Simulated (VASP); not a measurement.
A run of VASP 6.6.1 is set up as follows.

INCAR

```
SYSTEM = Hf2N
ALGO = Normal
EDIFF = 1E-6
ENCUT = 520
GGA = PS
ISIF = 2
ISMEAR = 0
LASPH = .True.
LCHARG = .False.
LREAL = .False.
LWAVE = .False.
NBANDS = 34
NELM = 100
PREC = Accurate
SIGMA = 0.1
```

File KPOINTS:

```
k-points
0
Gamma
  4 4 6
  0 0 0
```

Contents of POSCAR:

```
Hf2N
1.0
    5.3693977654      0.0676091837     -0.0100803791
    0.0676091837      5.3410076941     -0.0219378807
   -0.0061511044     -0.0133866191      3.2797232594
Hf N
4 2
Direct
    0.3051421287      0.3155232424      0.0022894410
    0.7149827838      0.7047324257     -0.0067798012
    0.7914297399      0.2086445349      0.4845145773
    0.2056250317      0.8024808480      0.5019572923
    0.0025836130      0.0049123148     -0.0173675411
    0.5018637063      0.5025965176      0.5211968231
```

Potentials or basis: VASP PAW PBE potentials, release 64 (Hf_pv, N).

Run with:

```console
$ cat potpaw_PBE.64/Hf_pv/POTCAR potpaw_PBE.64/N/POTCAR > POTCAR
$ mpirun -np 1 vasp_std > vasp.out
```

Task: Predict the largest force.

Result: 1.409 eV/Å.

Task: What does it give for the pressure?

Result: -7.2 GPa.

Task: Predict the band gap on the k mesh.

Result: Zero (band 25 reaches 6.90 eV, above the bottom of band 26 at 4.50 eV).

Forces in eV/Å, atoms in the order of the input:
```
Hf  -0.955 -1.028  0.128
Hf  -0.159  0.341  0.325
Hf   0.663 -0.384  0.365
Hf   0.273  0.341 -0.235
N    0.160  0.301  0.520
N    0.018  0.429 -1.102
```

Caveat: the PAW data sets were made with another functional, which shifts forces and pressure a little; spin-orbit coupling is left out, which moves the levels of the heavy elements.

Run time: the PBEsol single point behind this (6 atoms in its input) took 2.6 min (wall time) on one MPI rank of AMD EPYC 7R43 (Zen 3). The host was shared with other jobs, which can slow a run.
